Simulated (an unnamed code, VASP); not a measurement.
## Li2O in VASP and in the unnamed code

INCAR

```
ALGO = Normal
EDIFF = 1E-6
ENCUT = 750
GGA_COMPAT = F
ISIF = 2
ISMEAR = 0
LASPH = T
LCHARG = T
LELF = T
LREAL = F
LVHAR = T
LWAVE = F
NBANDS = 13
NELM = 120
PREC = Accurate
SIGMA = 0.05
```

KPOINTS

```
k-points
0
Gamma
  10 10 10
```

The input POSCAR:

```
Li2O
1.0
    0.0000000000      2.2842648250      2.2842648250
    2.2842648250      0.0000000000      2.2842648250
    2.2842648250      2.2842648250      0.0000000000
Li O
2 1
Direct
    0.2552075354      0.2447924646      0.2447924646
    0.7552075354      0.7447924646      0.7447924646
   -0.0045178193      0.0045178193      0.0045178193
```

Input for the unnamed code:

```yaml
crystal:
  lattice:
    - [0.0, 2.284264825, 2.284264825]
    - [2.284264825, 0.0, 2.284264825]
    - [2.284264825, 2.284264825, 0.0]
  atoms:
    - { symbol: Li, position: [0.2552075354, 0.2447924646, 0.2447924646] }
    - { symbol: Li, position: [0.7552075354, 0.7447924646, 0.7447924646] }
    - { symbol: O, position: [-0.0045178193, 0.0045178193, 0.0045178193] }
basis:
  ecutwfc: 520.0
kpoints:
  mp_grid: { grid: [10, 10, 10] }
hamiltonian:
  xc: lda
  pseudopotentials: { kind: paw }
scf:
  occupations: { method: gaussian, width: 0.05 }
output:
  forces: true
  stress: true
  eigenvalues: true
```

Change from the starting cell: mode 4 frozen in at -0.023 Å, equal normal strain along x, y and z +0.0167.

Alike in both runs: task single point; functional LDA; k mesh 10 × 10 × 10; occupations gaussian, width 0.05 eV; no spin polarisation.

|  | VASP | unnamed code |
| --- | --- | --- |
| version | VASP 6.6.1 | unnamed code |
| potentials or method | VASP PAW LDA potentials, release 64 (Li_sv, O), cutoff 750 eV | scalar-relativistic, plane waves, PAW |
| valence electrons in the cell | 12 | 12 |

The unnamed code gave:

```
gap on the k mesh at the Fermi level (eV)                     : 4.86
least direct gap on the mesh (eV)                             : 5.49
pressure (GPa)                                                : -4.1
traceless stress, the component that is largest in VASP (GPa) : -0.05
rms of the force components (eV/Å)                            : 0.094
```

Estimate VASP's values.

gap on the k mesh at the Fermi level (eV): 4.86; least direct gap on the mesh (eV): 5.49; pressure (GPa): -4.4; traceless stress, the component that is largest in VASP (GPa): -0.06; rms of the force components (eV/Å): 0.096.

LDA's correlation is that of Perdew and Zunger in VASP and of Perdew and Wang (1992) in the unnamed code. Atom by atom the forces differ by 0.001 eV/Å (rms over components).

Cost of the runs:

|  | VASP | unnamed code |
| --- | --- | --- |
| wall time | not given | 4.8 s |
| run on | 1 core | 1 thread |
| processor | Intel Xeon 6975P-C | Arm Neoverse N1 |
| launch command | `mpirun -np 1 vasp_std > vasp.out` | `dft run input.yaml --threads 1 --pin off --max-ram 2048MiB --backend cpu --events-out ev --progress --plain --runs-dir out` |

Each time is that of a single run on a shared host, so it is rough. A time includes anything else that the run computed. The unnamed code was a development build. These times show the scale of the cost.
